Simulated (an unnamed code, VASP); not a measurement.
# BaGe3F2: VASP beside the unnamed code

```
CELL_PARAMETERS angstrom
3.24554 1.87381 2.64997
-3.24554 1.87381 2.64997
0.00000 -3.74762 2.64997
ATOMIC_POSITIONS crystal
Ba 0.00000 0.00000 0.00000
Ge 0.50000 0.50000 0.00000
Ge 0.50000 0.00000 0.50000
Ge 0.00000 0.50000 0.50000
F 0.75000 0.75000 0.75000
F 0.25000 0.25000 0.25000
```

Alike in both runs: task relaxation of cell and atoms; functional PBE; k mesh 4 × 4 × 4; occupations gaussian, width 0.1 eV; no spin polarisation.

|  | VASP | unnamed code |
| --- | --- | --- |
| version | VASP 6.6.1 | unnamed code |
| potentials or method | VASP PAW PBE potentials, release 64 (Ba_sv, Ge_d, F), cutoff 600 eV | scalar-relativistic, plane waves, PAW |
| valence electrons in the cell | 66 | 66 |

VASP gave:

* gap on the k mesh at the Fermi level, each at its own relaxed structure (eV): none
* relaxed volume (Å³/atom): 22.67
* relaxed length of the cell vector where the two differ most in proportion (Å): 5.170

Question: What did the unnamed code give for the same quantities?

Answer: gap on the k mesh at the Fermi level, each at its own relaxed structure (eV): none; relaxed volume (Å³/atom): 22.82; relaxed length of the cell vector where the two differ most in proportion (Å): 5.189.

A gap of «none» marks a metal or a gap that the smearing closes.

Neither program's run includes spin-orbit coupling. Noted on VASP's run: the volume moved by over 15 %.

Run times:

|  | VASP | unnamed code |
| --- | --- | --- |
| wall time | not given | 57 s |
| run on | 1 core | 1 thread |
| processor | AMD EPYC 7R43 (Zen 3) | Arm Neoverse V1 |
| launch command | `mpirun -np 1 vasp_std > vasp.out` | `dft run input.yaml --threads 1 --pin off --max-ram 2048MiB --backend cpu --events-out ev --progress --plain --runs-dir out` |

Each run was timed once on a shared host, so it is rough. The unnamed code's time covers its whole relaxation, of 12 steps. The unnamed code was a development build. These times show the scale of the cost.
